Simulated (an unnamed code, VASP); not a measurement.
## MgSe: VASP beside the unnamed code

```xyz
4
Lattice="4.2494 0.0000 0.0000 -2.1247 3.6801 0.0000 0.0000 0.0000 6.8619" Properties=species:S:1:pos:R:3 pbc="T T T"
Mg    2.1247    1.2267    3.4194
Mg    0.0000    2.4534    6.8503
Se    2.1247    1.2267    6.0157
Se    0.0000    2.4534    2.5848
```

Change from the starting cell: volume scaled by 1.02, crystal datasets.

Alike in both runs: task electric field gradients; functional PBE; k mesh 7 × 7 × 4; occupations fermi-dirac, width 0.01 eV; no spin polarisation.

|  | VASP | unnamed code |
| --- | --- | --- |
| version | VASP 6.6.1 | unnamed code |
| potentials or method | VASP PAW PBE potentials, release 64 (Mg, Se), cutoff 520 eV | all-electron PAW with datasets made for the crystal, scalar-relativistic |

```csv
,VASP,unnamed code,unnamed code less VASP
gap on the k mesh at the Fermi level (eV),2.57,2.58,+0.003
pressure (GPa),0.1,0.2,+0.06
rms of the force components (eV/Å),0.005,0.005,+0.0003
size of Vzz on the site where it differs most (V/Å²),1.1,1.1,+0.05
```

Atom by atom the forces differ by 0.000 eV/Å (rms over components). The unnamed code ran all-electron here, and VASP with PAW potentials.

Time and hardware:

- unnamed code: 9.7 s of wall time on 1 thread of an Intel Xeon Platinum 8488C (Sapphire Rapids), started by `dft run input.yaml --threads 1 --pin off --max-ram 6144MiB --backend cpu --events-out ev --progress --plain --runs-dir out`.

Each time is that of a single run on a host shared with other jobs, which can slow it. A run may also have computed things that aren't shown. The unnamed code was a development build.
